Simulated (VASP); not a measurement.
# Fe (Im-3m) in VASP: further runs, part 2 of 2

VASP 6.6.1. The steps go on from the part before.

## 5. Single point, PBE

This run uses another cell than the first one, of 10.09 Å³/atom, 0.923 times its volume.

Contents of INCAR:

```
SYSTEM = Fe
PREC = Accurate ; ENCUT = 520
EDIFF = 1E-7 ; ISMEAR = -1
SIGMA = 0.06122561905347299 ; LREAL = .FALSE.
LASPH = .TRUE. ; NELM = 80
ALGO = Normal ; ISIF = 2
LWAVE = .FALSE. ; LCHARG = .FALSE.
GGA = PE ; NBANDS = 10
```

Contents of KPOINTS:

```
regular mesh
0
G
  28 28 28
  0 0 0
```

Contents of POSCAR:

```
Fe
1.0
   -1.3610959496      1.3610959496      1.3610959496
    1.3610959496     -1.3610959496      1.3610959496
    1.3610959496      1.3610959496     -1.3610959496
Fe
1
Direct
    0.0000000000      0.0000000000      0.0000000000
```

Potentials or basis: VASP PAW PBE potentials, release 64 (Fe).

Command:

```bash
> cat potpaw_PBE.64/Fe/POTCAR > POTCAR
> mpirun -np 1 vasp_std > vasp.out
```

OUTCAR:

```text
SYSTEM = Fe
   PREC = Accurate
   ENCUT = 520
   EDIFF = 1E-7
   ISMEAR = -1
   LREAL = .FALSE.
   LASPH = .TRUE.
   NELM = 80
   ISIF = 2
   GGA = PE

 ion  position               nearest neighbor table
   1  0.000  0.000  0.000-

  LATTYP: Found a body centered cubic cell.
 ALAT       =     2.7221918992

  Lattice vectors:

 A1 = (  -1.3610959496,   1.3610959496,   1.3610959496)
 A2 = (   1.3610959496,  -1.3610959496,   1.3610959496)
 A3 = (   1.3610959496,   1.3610959496,  -1.3610959496)

Analysis of symmetry for initial positions (statically):
=====================================================================
 Subroutine PRICEL returns:
 Original cell was already a primitive cell.

 Routine SETGRP: Setting up the symmetry group for a
 body centered cubic supercell.

 Subroutine GETGRP returns: Found 48 space group operations
 (whereof 48 operations were pure point group operations)
 out of a pool of 48 trial point group operations.

The static configuration has the point symmetry O_h .

Analysis of symmetry for dynamics (positions and initial velocities):
=====================================================================
 Subroutine PRICEL returns:
 Original cell was already a primitive cell.

 Routine SETGRP: Setting up the symmetry group for a
 body centered cubic supercell.

 Subroutine GETGRP returns: Found 48 space group operations
 (whereof 48 operations were pure point group operations)
 out of a pool of 48 trial point group operations.

The dynamic configuration has the point symmetry O_h .

 Subroutine INISYM returns: Found 48 space group operations
 (whereof 48 operations are pure point group operations),
 and found     1 'primitive' translations

----------------------------------------------------------------------------------------

                                     Primitive cell

  volume of cell :      10.0862

  direct lattice vectors                    reciprocal lattice vectors
    -1.361095950  1.361095950  1.361095950     0.000000000  0.367351031  0.367351031
     1.361095950 -1.361095950  1.361095950     0.367351031  0.000000000  0.367351031
     1.361095950  1.361095950 -1.361095950     0.367351031  0.367351031  0.000000000

  length of vectors
     2.357487339  2.357487339  2.357487339     0.519512810  0.519512810  0.519512810

  position of ions in fractional coordinates (direct lattice)
     0.000000000  0.000000000  0.000000000

  ion indices of the primitive-cell ions
   primitive index   ion index
                 1           1

----------------------------------------------------------------------------------------

 KPOINTS: regular mesh

Automatic generation of k-mesh.
 Grid dimensions read from file:
 generate k-points for:   28   28   28

 Generating k-lattice:

  Cartesian coordinates                     Fractional coordinates (reciprocal lattice)
     0.000000000  0.013119680  0.013119680     0.035714286  0.000000000  0.000000000
     0.013119680  0.000000000  0.013119680     0.000000000  0.035714286  0.000000000
     0.013119680  0.013119680  0.000000000     0.000000000  0.000000000  0.035714286

  Length of vectors
     0.018554029  0.018554029  0.018554029

  Shift w.r.t. Gamma in fractional coordinates (k-lattice)
     0.000000000  0.000000000  0.000000000

 Subroutine IBZKPT returns following result:
 ===========================================

 Found    624 irreducible k-points:

 Following reciprocal coordinates:
            Coordinates               Weight
  0.000000  0.000000  0.000000      1.000000
  0.035714  0.000000  0.000000     12.000000
  0.071429  0.000000  0.000000     12.000000
  0.107143  0.000000  0.000000     12.000000
  0.142857  0.000000  0.000000     12.000000
  0.178571  0.000000  0.000000     12.000000
[... 16 lines left out ...]
  0.285714  0.035714  0.000000     48.000000
  0.321429  0.035714  0.000000     48.000000
 [... further k-points ...]
   k-points           NKPTS =    624   k-points in BZ     NKDIM =    624   number of bands    NBANDS=     10
   number of dos      NEDOS =    301   number of ions     NIONS =      1
   total plane-waves  NPLWV =   5832
   dimension x,y,z NGX =    18 NGY =   18 NGZ =   18
   dimension x,y,z NGXF=    36 NGYF=   36 NGZF=   36
   ions per type =               1
   NGX,Y,Z   is equivalent  to a cutoff of  12.69, 12.69, 12.69 a.u.
   NGXF,Y,Z  is equivalent  to a cutoff of  25.39, 25.39, 25.39 a.u.
 SYSTEM =  Fe
   PREC   = accura    normal or accurate (medium, high low for compatibility)
   ISTART =      0    job   : 0-new  1-cont  2-samecut
   ICHARG =      2    charge: 1-file 2-atom 10-const
   ISPIN  =      1    spin polarized calculation?
   LNONCOLLINEAR =      F non collinear calculations
   LSORBIT =      F    spin-orbit coupling
   LASPH  =      T    aspherical Exc in radial PAW
   ENCUT  =  520.0 eV  38.22 Ry    6.18 a.u.   4.38  4.38  4.38*2*pi/ulx,y,z
   NELM   =     80;   NELMIN=  2; NELMDL= -5     # of ELM steps
   EDIFF  = 0.1E-06   stopping-criterion for ELM
   LREAL  =      F    real-space projection
   EDIFFG = 0.1E-05   stopping-criterion for IOM
   NSW    =      0    number of steps for IOM
   IBRION =     -1    ionic relax: 0-MD 1-quasi-New 2-CG
   NFREE  =      0    steps in history (QN), initial steepest desc. (CG)
   ISIF   =      2    stress and relaxation
   ISYM   =      2    0-nonsym 1-usesym 2-fastsym
   POTIM  = 0.5000    time-step for ionic-motion
   TEBEG  =    0.0;   TEEND  =   0.0 temperature during run
   PSTRESS=    0.0 pullay stress
   NELECT =       8.0000    total number of electrons
   NUPDOWN=      -1.0000    fix difference up-down
   EMIN   =  10.00;   EMAX   =-10.00  energy-range for DOS
   EFERMI =   0.00;   METHOD = LEGACY
   ISMEAR =    -1;   SIGMA  =   0.06  broadening in eV -4-tet -1-fermi 0-gaus
   EFERMI_NEDOS =   21; number of points for ismear=-14 and -15
   IALGO  =     38    algorithm
   IMIX   =      4    mixing-type and parameters
     AMIX     =   0.40;   BMIX     =  1.00
     AMIX_MAG =   1.60;   BMIX_MAG =  1.00
  volume/ion in A,a.u.               =      10.09        68.06
  Fermi-wavevector in a.u.,A,eV,Ry     =   1.515407  2.863705 31.245232  2.296460
  Thomas-Fermi vector in A             =   2.624935
   LORBIT       =      0    0 simple, 1 ext, 2 COOP (PROOUT), +10 PAW based schemes
   GGA     = PE    functional components
   LHFCALC =     F    Hartree Fock is set to
   AEXX    =    0.0000 exact exchange contribution
   IVDW    =     0    specifies the selected vdW correction
   LEPSILON=     F    determine dielectric tensor
   LRPA    =     F    only Hartree local field effects (RPA)
 non-spin polarized calculation
  energy-cutoff  :      520.00
  volume of cell :       10.09
 maximum number of plane-waves:       280
 NGX is ok and might be reduce to    18
   NGX =  9   NGY =  9   NGZ =  9

 number of electron       7.9999993 magnetization

 Free energy of the ion-electron system (eV)
  ---------------------------------------------------
  ext. energy  EPLUGINS =         0.00000000
  ---------------------------------------------------
  free energy    TOTEN  =        -7.77116294 eV

  energy without entropy =       -7.73284893  energy(sigma->0) =       -7.75200594

 E-fermi :   7.1836     XC(G=0): -13.8467

 val. band max:        7.1835424467   @ k =  -0.3929   0.4643   0.2857
 cond. band min:       7.1855770335   @ k =  -0.2500   0.3214   0.1071
 fundamental gap:      0.0020345868
 Fermi energy:         7.1836264610

 k-point     1 :       0.0000    0.0000    0.0000
  band No.  band energies     occupation
      1      -1.9454      2.00000
      2       5.2893      2.00000
      3       5.2893      2.00000
      4       5.2893      2.00000
      5       7.1281      1.42446
      6       7.1281      1.42445
      7      33.2377      0.00000
      8      33.2377      0.00000
      9      33.2377      0.00000
     10      39.3069      0.00000

 k-point     2 :       0.0357    0.0000    0.0000
  band No.  band energies     occupation
      1      -1.8869      2.00000
      2       5.2704      2.00000
      3       5.2874      2.00000
      4       5.3242      2.00000
      5       7.1075      1.55209
      6       7.1296      1.41453
      7      32.9114      0.00000
      8      33.1783      0.00000
      9      33.2244      0.00000
     10      39.1053      0.00000
[... 274 lines left out ...]
 k-point    24 :       0.3214    0.0357    0.0000
  band No.  band energies     occupation
      1       1.7108      2.00000
      2       4.2169      2.00000
      3       5.4460      2.00000
      4       6.9722      1.93868
      5       7.3324      0.16175
      6       7.7804      0.00012
      7      20.5310      0.00000
      8      27.6979      0.00000
      9      31.1169      0.00000
     10      33.1365      0.00000

 [... further k-points ...]
[... 5 lines left out ...]
  --------------------------------------------------------------------------------------
  -------------------------------------------------------------------------------------
  Total        0.7056869      0.7056869      0.7056869      0.0000000     -0.0000000      0.0000000
  in kB      112.0976317    112.0976317    112.0976317      0.0000000     -0.0000000      0.0000000
  external PRESSURE =     112.0976317 kB  Pullay stress =       0.0000000 kB

 VOLUME and BASIS-vectors are now :
 -----------------------------------------------------------------------------
  energy-cutoff  :      520.00
  volume of cell :       10.09
      direct lattice vectors                 reciprocal lattice vectors
    -1.361095950  1.361095950  1.361095950     0.000000000  0.367351031  0.367351031
     1.361095950 -1.361095950  1.361095950     0.367351031  0.000000000  0.367351031
     1.361095950  1.361095950 -1.361095950     0.367351031  0.367351031  0.000000000

 POSITION                                       TOTAL-FORCE (eV/Angst)
 -----------------------------------------------------------------------------------
      0.00000      0.00000      0.00000        -0.000000     -0.000000     -0.000000
 -----------------------------------------------------------------------------------
    total drift:                                0.000000     -0.000000      0.000000

  FREE ENERGIE OF THE ION-ELECTRON SYSTEM (eV)
  ---------------------------------------------------
  free  energy   TOTEN  =        -7.7711629438 eV

  energy  without entropy=       -7.7328489288  energy(sigma->0) =       -7.75200594
```

stdout:

```text
POSCAR found type information on POSCAR Fe
 POSCAR found :  1 types and       1 ions
 scaLAPACK will be used
 LDA part: xc-table for (Slater+PW92), standard interpolation
 POSCAR, INCAR and KPOINTS ok, starting setup
 FFT: planning ... GRIDC
 FFT: planning ... GRID_SOFT
 FFT: planning ... GRID
 WAVECAR not read
 entering main loop
```

It took 2.1 min on 1 thread of AMD EPYC 7R13, shared host; peak memory 0.15 GiB.

Results:

| Quantity | Value |
| --- | --- |
| Free energy | -7.7712 eV |
| Pressure | 11.2 GPa |
| Band gap on the k mesh | zero (band 4 reaches 8.28 eV, above the bottom of band 5 at 6.02 eV) |

Caveat: the run has no spin polarisation. Spin polarisation is off, so any magnetic state and its effect on volume and gap are missing.

## 6. The runs side by side

| level | cell | k mesh | smearing | gap on the mesh (eV) | pressure (GPa) |
| --- | --- | --- | --- | --- | --- |
| r2SCAN | a = 2.421 Å, angles 109.5°, 1 atom | 17 × 17 × 17 | fermi-dirac 0.1 eV | none | -17.2 |
| PBE | a = 2.341 Å, angles 109.5°, 1 atom | 28 × 28 × 28 | fermi-dirac 0.0612256 eV | none | 17.5 |
| PBE | a = 2.357 Å, angles 109.5°, 1 atom | 28 × 28 × 28 | fermi-dirac 0.0612256 eV | none | 11.2 |

Alike in all rows: task single point; potentials or basis VASP PAW PBE potentials, release 64 (Fe); no spin polarisation; cutoff (eV) 520.

Caveats: the run has no spin polarisation; the PAW data sets were made with another functional, which shifts forces and pressure a little (some runs).

Absolute energies hang on the potentials; compare differences alone.
